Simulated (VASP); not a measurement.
Wanted: the native input for a VASP 6.6.1 run.

```
Task                   : single point
Functional             : PBE
Potentials or basis    : VASP PAW PBE potentials, release 64 (Cd_sv_GW)
Cutoff                 : 630 eV
k mesh                 : 17 × 17 × 9
Occupations            : fermi-dirac, width 0.08 eV
Spin                   : no spin polarisation
Dipole correction      : no
Further INCAR settings : ALGO = Normal; EDIFF = 1e-06; NBANDS = 27
```

The structure of Cd lies in POSCAR:

```
Cd
1.0
    2.5369374569      0.0000000000      0.0000000000
   -1.2684687284      2.1970522855      0.0000000000
    0.0000000000      0.0000000000      4.0764745561
Cd
2
Direct
    0.3333333333      0.6666666667      0.2500000000
    0.6666666667      0.3333333333      0.7500000000
```

These files were run (other wordings do the same):

INCAR

```
SYSTEM = Cd
PREC = Accurate ; ENCUT = 630
EDIFF = 1E-6 ; ISMEAR = -1
SIGMA = 0.08 ; LREAL = .False.
LASPH = .True. ; NELM = 120
ALGO = Normal ; ISIF = 2
LWAVE = .False. ; LCHARG = .True.
GGA = PE ; LELF = .True.
LVHAR = .True. ; NBANDS = 27
GGA_COMPAT = .False.
```

KPOINTS

```
Automatic mesh
0
Gamma
  17 17 9
  0 0 0
```

Potentials or basis: VASP PAW PBE potentials, release 64 (Cd_sv_GW).

Run with:

```console
$ cat potpaw_PBE.64/Cd_sv_GW/POTCAR > POTCAR
$ mpirun -np 1 vasp_std > vasp.out
```

It gave:

The pressure is 209.8 GPa. The band gap on the k mesh is zero (bands 20 and 21 overlap by 2.10 eV).

Caveat: the cell stands under pressure.

Run time: 2.9 min on 1 thread of AMD EPYC 7R43 64-Core Processor (Zen 3), on a shared host, peak memory 0.23 GiB.
